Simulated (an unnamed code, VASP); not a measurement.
**HfN: VASP beside the unnamed code**

Contents of INCAR:

```
SYSTEM = HfN
  ALGO = Normal
  EDIFF = 1E-7
  ENCUT = 520
  ISIF = 2
  ISMEAR = 1
  LASPH = .TRUE.
  LCHARG = .TRUE.
  LELF = .TRUE.
  LREAL = .FALSE.
  LVHAR = .TRUE.
  LWAVE = .FALSE.
  NBANDS = 23
  NELM = 60
  PREC = Accurate
  SIGMA = 0.1
```

File KPOINTS:

```
k-points
0
G
  8 8 4
  0 0 0
```

Contents of POSCAR:

```
HfN
1.0
    3.1339100000      0.0000000000      0.0000000000
   -1.5669500000      2.7140400000      0.0000000000
    0.0000000000      0.0000000000      5.4167700000
Hf N
2 2
Direct
    0.6666666667      0.3333333333      0.7500000000
    0.3333333333      0.6666666667      0.2500000000
    0.0000000000      0.0000000000      0.0000000000
    0.0000000000      0.0000000000      0.5000000000
```

Input for the unnamed code:

```yaml
crystal:
  lattice:
    - [3.13391, 0.0, 0.0]
    - [-1.56695, 2.71404, 0.0]
    - [0.0, 0.0, 5.41677]
  atoms:
    - { symbol: Hf, position: [0.6666666666666666, 0.3333333333333333, 0.75] }
    - { symbol: Hf, position: [0.3333333333333333, 0.6666666666666666, 0.25] }
    - { symbol: "N", position: [0.0, 0.0, 0.0] }
    - { symbol: "N", position: [0.0, 0.0, 0.5] }
basis:
  ecutwfc: 557.833418042754
kpoints:
  mp_grid:
    grid: [8, 8, 4]
hamiltonian:
  xc: lda
  pseudopotentials:
    kind: paw
scf:
  convergence:
    dr2_threshold: 1.0e-09
  occupations:
    method: cold
    width: 0.1
output:
  stress: true
```

Alike in both runs: task single point; functional LDA; k mesh 8 × 8 × 4; no spin polarisation.

```csv
,VASP,unnamed code
version,VASP 6.6.1,unnamed code
potentials or method,"VASP PAW LDA potentials, release 64 (Hf_pv, N), cutoff 520 eV","plane waves, PAW"
occupations,"methfessel-paxton of order 1, width 0.1 eV","cold, width 0.1 eV"
valence electrons in the cell,30,62
```

VASP gave:

```
pressure (GPa)                                                : -9.8
traceless stress, the component that is largest in VASP (GPa) : 0.00
```

Task: Which values does the unnamed code return?

Result: Pressure (GPa): -8.7; traceless stress, the component that is largest in VASP (GPa): 0.06.

LDA's correlation is that of Perdew and Zunger in VASP and of Perdew and Wang (1992) in the unnamed code. VASP's potentials hold 30 valence electrons a cell and the unnamed code's 62, so a difference there can come from the potentials and not from the codes. The unnamed code's warnings: stress scf threshold loose.

Neither program's run includes spin-orbit coupling.
